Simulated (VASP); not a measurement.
**Si3Sn: single point with PBEsol**

Si3Sn:

```xyz
4
Lattice="0.0000 -2.8333 -2.8670 -2.8333 0.0000 -2.8670 2.8529 2.8529 -5.7540" Properties=species:S:1:pos:R:3 pbc="T T T"
Sn    0.0013    0.0013   -5.7388
Si    0.0001    0.0001    0.0031
Si   -1.4845   -1.4845   -4.2289
Si    1.5076    1.5076   -4.3955
```

This cell differs from its parent crystal: strained cell.

```
Program             : VASP 6.6.1
Task                : single point
Functional          : PBEsol
Potentials or basis : VASP PAW PBE potentials, release 64 (Sn_d, Si)
Cutoff              : 500 eV
k mesh              : 10 × 10 × 6
Occupations         : gaussian, width 0.01 eV
Spin                : no spin polarisation
```

```json
{
 "Pressure": "0.6 GPa",
 "Largest force": "0.015 eV/Å",
 "Band gap on the k mesh": "0.01 eV (least direct gap 0.32 eV)"
}
```

Forces in eV/Å, atoms in the order of the input:
```
Sn   0.000  0.000  0.000
Si   0.003  0.003 -0.002
Si   0.006  0.006 -0.006
Si  -0.009 -0.009  0.008
```

Stress tensor (GPa, compression positive):
```
 0.89  0.01 -0.01
 0.01  0.89 -0.01
-0.01 -0.01  0.05
```

Levels at points of the mesh, in eV from the valence-band top:
```tsv
k point	band 9	band 10	band 11	band 12	band 13	band 14	band 15	band 16	band 17	band 18
(0.00, 0.00, 0.00)	-1.91	-1.82	-0.51	-0.07	0.00	0.32	1.64	1.85	1.86	2.24
(0.50, 0.00, 0.00)	-6.57	-3.95	-3.78	-3.02	-2.12	0.43	1.60	3.56	3.74	4.49
(0.50, 0.50, 0.00)	-7.17	-3.26	-3.20	-1.67	-1.38	0.09	0.31	0.73	2.89	3.01
(0.00, 0.00, 0.50)	-4.19	-1.76	-1.69	-0.58	-0.50	0.37	1.83	2.48	2.52	3.47
(0.50, 0.00, 0.50)	-7.16	-3.34	-3.27	-1.61	-1.44	0.01	0.22	0.73	2.82	3.06
(0.50, 0.50, 0.50)	-6.60	-3.98	-3.81	-2.95	-2.03	0.51	1.69	3.69	3.87	4.43
```

Run time: 2.2 min on 1 thread of Oxide Virtual Turin-like Processor, on a shared host, peak memory 0.38 GiB.

Caveat: the cell differs from its parent crystal (strained cell); the PAW data sets were made with another functional, which shifts forces and pressure a little; spin-orbit coupling is left out, which moves the levels of the heavy elements. A k mesh can miss the band edges.
